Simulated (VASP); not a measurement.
Here is a VASP 6.6.1 calculation.

INCAR

```
SYSTEM = Cu
ALGO     = Normal         ! electronic algorithm
EDIFF    = 1E-6           ! SCF threshold, eV
ENCUT    = 600            ! plane-wave cutoff, eV
GGA      = PS             ! functional
GGA_COMPAT= .False.      
ISIF     = 2              ! what is computed and relaxed
ISMEAR   = 0              ! smearing method
LASPH    = .True.         ! aspherical terms in the spheres
LCHARG   = .False.        ! write CHGCAR
LREAL    = .False.        ! projectors in reciprocal space
LWAVE    = .False.        ! write WAVECAR
NBANDS   = 12             ! bands
NELM     = 120            ! most SCF steps
PREC     = Accurate       ! precision mode
SIGMA    = 0.05           ! smearing width, eV
```

Contents of KPOINTS:

```
k-points
0
Gamma
  20 20 20
  0 0 0
```

POSCAR

```
Cu
1.0
    0.0000000000      1.8050000000      1.8050000000
    1.8050000000      0.0000000000      1.8050000000
    1.8050000000      1.8050000000      0.0000000000
Cu
1
Direct
    0.0000000000      0.0000000000      0.0000000000
```

Potentials or basis: VASP PAW PBE potentials, release 64 (Cu).

Launch:

```sh
$ cat potpaw_PBE.64/Cu/POTCAR > POTCAR
$ mpirun -np 1 vasp_std > vasp.out
```

Q: What does it give for the pressure?

A: -5.2 GPa.

Q: Predict the band gap on the k mesh.

A: Zero (an odd number of electrons rules out a gap without spin polarisation).

Caveat: the cell stands under tension; the PAW data sets were made with another functional, which shifts forces and pressure a little.

Time and hardware: the PBEsol single point behind this took 28 s (wall time) on one MPI rank of Intel Xeon 8481C. The host was shared with other jobs.
